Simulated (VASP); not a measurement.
Set up this calculation in VASP 6.6.1, as the native input.

```yaml
Task: single point
Functional: PBE
Potentials_or_basis: VASP PAW PBE potentials, release 64 (P)
Cutoff: 520 eV
k_mesh: 6 × 6 × 4
Occupations: gaussian, width 0.1 eV
Spin: no spin polarisation
Dipole_correction: no
Further_INCAR_settings: ALGO = Normal; EDIFF = 1e-06; NBANDS = 14
```

The structure of P lies in POSCAR:

```
P
1.0
    3.4114973400      0.0000000000      0.0000000000
    0.0000000000      3.4114973400      0.0000000000
    0.0000000000      0.0000000000      5.5081239000
P
3
Direct
    0.0000000000      0.5000000000      0.5000000000
    0.5000000000      0.0000000000      0.5000000000
    0.5000000000      0.5000000000      0.0000000000
```

The cell was generated, and may not be a known phase.

These files were run (other wordings do the same):

INCAR

```
SYSTEM = P
PREC = Accurate
ENCUT = 520
EDIFF = 1E-6
ISMEAR = 0
SIGMA = 0.1
LREAL = .False.
LASPH = .True.
NELM = 60
ALGO = Normal
ISIF = 2
LWAVE = .False.
LCHARG = .True.
GGA = PE
LELF = .True.
LVHAR = .True.
NBANDS = 14
```

KPOINTS

```
Automatic mesh
0
Gamma
  6 6 4
  0 0 0
```

Potentials or basis: VASP PAW PBE potentials, release 64 (P).

Command:

```bash
$ cat potpaw_PBE.64/P/POTCAR > POTCAR
$ mpirun -np 1 vasp_std > vasp.out
```

Results of the run:

```yaml
Pressure: -10.6 GPa
Band_gap_on_the_k_mesh: zero (an odd number of electrons rules out a gap without spin polarisation)
```

Caveat: the stress differs along the axes, from -15 to -9 GPa; an odd number of electrons without spin polarisation forces a metal; a magnetic or distorted state may lie lower.

Wall time 48 s on 1 thread of Intel Xeon 8259CL, with other jobs on the host, peak memory 0.17 GiB.
